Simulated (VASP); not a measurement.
**BP: single point with PBE+D3(BJ)**

The system is BP, a slab with vacuum.

```
B P
1.0
     3.20598    0.00000    0.00000
    -1.60299    2.77646    0.00000
     0.00000    0.00000   17.50000
B P
2 2
Direct
  0.33333 0.66667 0.25714
  0.44444 0.55556 0.42743
  0.66667 0.33333 0.25714
  0.11111 0.88889 0.42743
```

This cell differs from its parent crystal: layers slid over each other.

```
Program                : VASP 6.6.1
Task                   : single point
Functional             : PBE
Dispersion             : D3(BJ)
Potentials or basis    : VASP PAW PBE potentials, release 64 (B, P)
Cutoff                 : 420 eV
k mesh                 : 9 × 9 × 1
Occupations            : gaussian, width 0.05 eV
Spin                   : no spin polarisation
Dipole correction      : yes
Further INCAR settings : ALGO = Normal; EDIFF = 1e-06; NBANDS = 16; NELMDL = -8
```

```
Largest force              : 0.450 eV/Å
Band gap on the k mesh     : 0.70 eV (least direct gap 0.93 eV)
Dispersion energy per atom : -0.202 eV
```

Forces in eV/Å, atoms in the order of the input:
```
B   -0.020  0.012 -0.129
B    0.020 -0.012  0.129
P    0.127 -0.073 -0.425
P   -0.127  0.073  0.425
```

Levels at points of the mesh, in eV from the valence-band top:
| k point | band 6 | band 7 | band 8 | band 9 | band 10 | band 11 |
| --- | --- | --- | --- | --- | --- | --- |
| (0.00, 0.00, 0.00) | -1.60 | -1.56 | -1.50 | 4.18 | 4.56 | 4.66 |

Run time: 82 s on 1 thread of Intel(R) Xeon(R) Processor (Emerald Rapids), with other jobs on the host, peak memory 0.26 GiB.

Caveat: the cell differs from its parent crystal (layers slid over each other); semilocal functionals underestimate gaps, and a narrow one can read as zero.
